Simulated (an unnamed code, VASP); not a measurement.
# One calculation of Al, two programs

Contents of INCAR:

```
SYSTEM = Al
PREC = Accurate
ENCUT = 500
EDIFF = 1E-6
ISMEAR = -1
SIGMA = 0.1
LREAL = .FALSE.
LASPH = .TRUE.
NELM = 120
ALGO = Normal
ISIF = 2
LWAVE = .FALSE.
LCHARG = .TRUE.
GGA = PS
LELF = .TRUE.
LVHAR = .TRUE.
NBANDS = 10
GGA_COMPAT = .FALSE.
```

The input KPOINTS:

```
regular mesh
0
G
  18 18 12
  0 0 0
```

File POSCAR:

```
Al
1.0
   -3.2389653677      2.8385053507      1.3433249853
    2.8385053507     -3.2389653677      1.3433249853
    2.3476327789      2.3476327789     -2.0767682399
Al
2
Direct
    0.9896550344      0.0103449656      0.0000000000
    0.7603449656      0.2396550344      0.5000000000
```

Input for the unnamed code:

```yaml
crystal:
  lattice:
    - [-3.2389653677, 2.8385053507, 1.3433249853]
    - [2.8385053507, -3.2389653677, 1.3433249853]
    - [2.3476327789, 2.3476327789, -2.0767682399]
  atoms:
    - { symbol: Al, position: [0.9896550344, 0.0103449656, 0.0] }
    - { symbol: Al, position: [0.7603449656, 0.2396550344, 0.5] }
hamiltonian:
  xc: pbesol
  pseudopotentials:
    kind: paw
    paw:
      Al: "pseudopotentials/Al.paw"
basis:
  ecutwfc: 420
  fft_grid_basis: typed
kpoints:
  mp_grid: { grid: [18, 18, 12], shift: [0, 0, 0] }
magnetization:
  spin_polarized: false
scf:
  occupations: { method: fermi_dirac, width: 0.1 }
  lower_state_search: "off"
output:
  stress: true
  write_density: true
  write_potential: true
  elf: true
  volumetric_format: npy
```

Alike in both runs: task single point; functional PBEsol; k mesh 18 × 18 × 12; occupations fermi-dirac, width 0.1 eV; no spin polarisation.

```csv
,VASP,unnamed code
version,VASP 6.6.1,unnamed code
potentials or method,"VASP PAW PBE potentials, release 64 (Al)","plane waves (420 eV) with PAW, scalar-relativistic"
plane-wave cutoff (eV),500,420
valence electrons in the cell,6,6
```

The unnamed code gave:

- pressure (GPa): 3.3
- traceless stress, the component that is largest in VASP (GPa): -0.08

Q: Which values does VASP return?

A: Pressure (GPa): 3.4; traceless stress, the component that is largest in VASP (GPa): -0.08.

VASP's potentials were made for PBE, not for PBEsol, and the unnamed code warns of the same on its side.

Time and hardware:

|  | unnamed code | VASP |
| --- | --- | --- |
| wall time | 11 s | not given |
| run on | 2 threads | 1 core |
| processor | Arm Neoverse V1 | Intel Xeon Platinum 8559C (Emerald Rapids) |
| launch command | not recorded | `mpirun -np 1 vasp_std > vasp.out` |

Each run was timed once on a shared host, so it is rough. A time includes anything else that the run computed. The unnamed code was a development build.
